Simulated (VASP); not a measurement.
# Bi: single point with PBEsol

The system is Bi.

```
CELL_PARAMETERS angstrom
-2.33242 2.33242 1.24708
2.33242 -2.33242 1.24708
2.33242 2.33242 -1.24708
ATOMIC_POSITIONS crystal
Bi 0.62500 0.87500 0.75000
Bi 0.37500 0.12500 0.25000
```

```yaml
Program: VASP 6.6.1
Task: single point
Functional: PBEsol
Potentials_or_basis: VASP PAW PBE potentials, release 64 (Bi_d)
Cutoff: 520 eV
k_mesh: 17 × 17 × 17
Occupations: fermi-dirac, width 0.08 eV
Spin: no spin polarisation
```

* Pressure: 360.5 GPa
* Band gap on the k mesh: zero (bands 15 and 16 overlap by 8.69 eV)

Stress tensor (GPa, compression positive):
```
360.61   0.00   0.00
  0.00 360.61   0.00
  0.00   0.00 360.32
```

Levels at points of the mesh, in eV from the Fermi level:
```csv
k point,band 11,band 12,band 13,band 14,band 15,band 16,band 17,band 18,band 19,band 20
"(0.00, 0.00, 0.00)",-24.25,-8.72,-8.72,-7.35,0.24,4.71,4.71,9.63,9.78,10.36
```

It took 3.6 min on 1 thread of Intel Xeon 8481C, on a shared host, peak memory 0.31 GiB.

Caveat: the cell stands under pressure; the PAW data sets were made with another functional, which shifts forces and pressure a little; spin-orbit coupling is left out, which moves the levels of the heavy elements.
